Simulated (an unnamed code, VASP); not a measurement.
NiO in VASP and in the unnamed code

```xyz
4
Lattice="0.0000 1.6606 4.6616 -1.4381 -0.8303 4.6616 1.4381 -0.8303 4.6616" Properties=species:S:1:pos:R:3 pbc="T T T"
Ni    1.4381    0.8303    2.3308
Ni    1.4381    0.8303    9.3232
O     0.0000    0.0000    3.4962
O     0.0000    0.0000   10.4886
```

Alike in both runs: functional r2SCAN; k mesh 10 × 10 × 10; occupations gaussian, width 0.05 eV; collinear spin.

The unnamed code relaxed the structure, and its values are those at the end. VASP's run is a single point on that final structure, the one shown.

|  | VASP | unnamed code |
| --- | --- | --- |
| version | VASP 6.6.1 | unnamed code |
| potentials or method | VASP PAW PBE potentials, release 64 (Ni, O) | scalar-relativistic, plane waves, PAW |
| plane-wave cutoff (eV) | 520 | 500 |
| valence electrons in the cell | 32 | 48 |

The unnamed code gave:

- gap on the k mesh at the Fermi level (eV): 2.41
- least direct gap on the mesh (eV): 2.69
- pressure (GPa): 19.8
- net moment per atom (μB): 0.00
- size of the moment on the site where the two differ most (μB): 1.54

Estimate VASP's values.

gap on the k mesh at the Fermi level (eV): 2.33; least direct gap on the mesh (eV): 2.64; pressure (GPa): 19.9; net moment per atom (μB): 0.00; size of the moment on the site where the two differ most (μB): 1.52.

VASP's potentials were made for PBE, not for r2SCAN. Site moments also hang on the region over which each program counts them. VASP's potentials hold 32 valence electrons a cell and the unnamed code's 48, so a difference there can come from the potentials and not from the codes. The unnamed code's warnings: anti translation declined, stress scf threshold loose.

Run times:

|  | VASP | unnamed code |
| --- | --- | --- |
| wall time | not given | 240 s |
| run on | 1 core | 2 threads |
| processor | AMD EPYC 7R13 (Zen 3) | Intel Xeon at 2.5 GHz (Skylake/Cascade Lake) |
| launch command | `mpirun -np 1 vasp_std > vasp.out` | `dft run input.yaml --threads 2 --pin off --max-ram 5120MiB --backend cpu --events-out ev --progress --plain --runs-dir out` |

Each time is that of a single run on a host shared with other jobs, which can slow it. The unnamed code's time covers its whole relaxation, of 2 steps. The unnamed code was a development build.
